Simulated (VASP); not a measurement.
Here is a VASP 6.6.1 calculation.

INCAR

```
PREC = Accurate ; ENCUT = 600
EDIFF = 1E-6 ; ISMEAR = 0
SIGMA = 0.1 ; LREAL = False
LASPH = True ; NELM = 200
ALGO = Normal ; ISIF = 2
LWAVE = False ; LCHARG = False
ISPIN = 2 ; MAGMOM = 0 0 0 0 1
LORBIT = 11 ; GGA = PE
NBANDS = 39 ; GGA_COMPAT = False
```

The input KPOINTS:

```
Automatic mesh
0
Gamma
  6 6 4
```

The input POSCAR:

```
Zn4O
1.0
    4.5811228032      0.0000000000      0.0000000000
   -2.2905614016      3.9673687254      0.0000000000
    0.0000000000      0.0000000000      5.3399628228
Zn O
4 1
Direct
    0.3490941584      0.0000000000      0.6490820762
    0.0000000000      0.3490941584      0.6490820762
    0.6509058416      0.6509058416      0.6490820762
    0.0000000000      0.0000000000      0.2533696528
    0.0000000000      0.0000000000      0.9033669485
```

Potentials or basis: VASP PAW PBE potentials, release 64 (Zn, O).

Run with:

```bash
$ cat potpaw_PBE.64/Zn/POTCAR potpaw_PBE.64/O/POTCAR > POTCAR
$ mpirun -np 1 vasp_std > vasp.out
```

Estimate the pressure.

0.5 GPa.

Estimate the band gap on the k mesh.

zero (filled and empty bands overlap).

Forces in eV/Å, atoms in the order of the input:
```
Zn   0.026  0.000 -0.036
Zn  -0.013  0.023 -0.036
Zn  -0.013 -0.023 -0.036
Zn   0.000  0.000  0.072
O    0.000  0.000  0.037
```

Run time: the PBE single point behind this (5 atoms in its input) took 5 min on one MPI rank of virtual AMD Turin. The host was shared, so the time is rough.
